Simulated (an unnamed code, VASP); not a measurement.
**One calculation of AlN, two programs**

The input POSCAR:

```
AlN
1.0
    3.1110021516      0.0000000000      0.0000000000
   -1.5555010758      2.6942068945      0.0000000000
    0.0000000000      0.0000000000      4.9780000000
Al N
2 2
Direct
    0.3333333333      0.6666666667      0.0000000000
    0.6666666667      0.3333333333      0.5000000000
    0.3890083449      0.7780166898      0.3850000000
    0.6666666667      0.3333333333      0.8850000000
```

File INCAR.step1:

```
ALGO = Normal
EDIFF = 1E-4
ENCUT = 520
GGA = PE
ISMEAR = 0
LASPH = True
LCHARG = False
LREAL = False
LWAVE = True
NBANDS = 16
NELM = 100
PREC = Accurate
SIGMA = 0.05
```

Contents of INCAR.step2:

```
ALGO = Normal
EDIFF = 1E-7
ENCUT = 520
ISIF = 2
ISMEAR = 0
ISTART = 1
LASPH = True
LCHARG = False
LMIXTAU = True
LREAL = False
LWAVE = False
METAGGA = R2SCAN
NBANDS = 16
NELM = 100
PREC = Accurate
SIGMA = 0.05
```

Contents of KPOINTS:

```
k-points
0
Gamma
  12 12 6
```

Input for the unnamed code:

```yaml
crystal:
  lattice:
    - [3.1110021516, 0.0, 0.0]
    - [-1.5555010758, 2.6942068945, 0.0]
    - [0.0, 0.0, 4.978]
  atoms:
    - { symbol: Al, position: [0.3333333333, 0.6666666667, 0.0] }
    - { symbol: Al, position: [0.6666666667, 0.3333333333, 0.5] }
    - { symbol: "N", position: [0.3890083449, 0.7780166898, 0.385] }
    - { symbol: "N", position: [0.6666666667, 0.3333333333, 0.885] }
basis:
  ecutwfc: 500
kpoints:
  mp_grid: { grid: [12, 12, 6] }
hamiltonian:
  xc: r2scan
scf:
  occupations: { method: gaussian, width: 0.05 }
output:
  forces: true
  stress: true
  eigenvalues: true
```

Alike in both runs: task single point; functional r2SCAN; k mesh 12 × 12 × 6; occupations gaussian, width 0.05 eV; no spin polarisation.

```csv
,VASP,unnamed code
version,VASP 6.6.1,unnamed code
potentials or method,"VASP PAW PBE potentials, release 64 (Al, N)","scalar-relativistic, plane waves, PAW"
plane-wave cutoff (eV),520,500
valence electrons in the cell,16,16
```

|  | VASP | unnamed code | unnamed code less VASP |
| --- | --- | --- | --- |
| gap on the k mesh at the Fermi level (eV) | 4.60 | 4.56 | -0.037 |
| least direct gap on the mesh (eV) | 4.60 | 4.56 | -0.037 |
| pressure (GPa) | 7.9 | 8.1 | +0.19 |
| traceless stress, the component that is largest in VASP (GPa) | 22.05 | 21.59 | -0.460 |
| rms of the force components (eV/Å) | 3.550 | 3.492 | -0.0577 |

VASP's potentials were made for PBE, not for r2SCAN. Atom by atom the forces differ by 0.058 eV/Å (rms over components).

Run times:

|  | unnamed code | VASP |
| --- | --- | --- |
| wall time | 21 s | not given |
| run on | 1 thread | 1 core |
| processor | Intel Xeon Platinum 8259CL (Skylake/Cascade Lake) | Intel Xeon 8259CL |
| launch command | `dft run input.yaml --threads 1 --pin off --max-ram 2560MiB --backend cpu --events-out ev --progress --plain --runs-dir out` | `mpirun -np 1 vasp_std > vasp.out` |

Each time is that of a single run on a shared host, so it is rough. A run may also have computed things that aren't shown. The unnamed code was a development build.
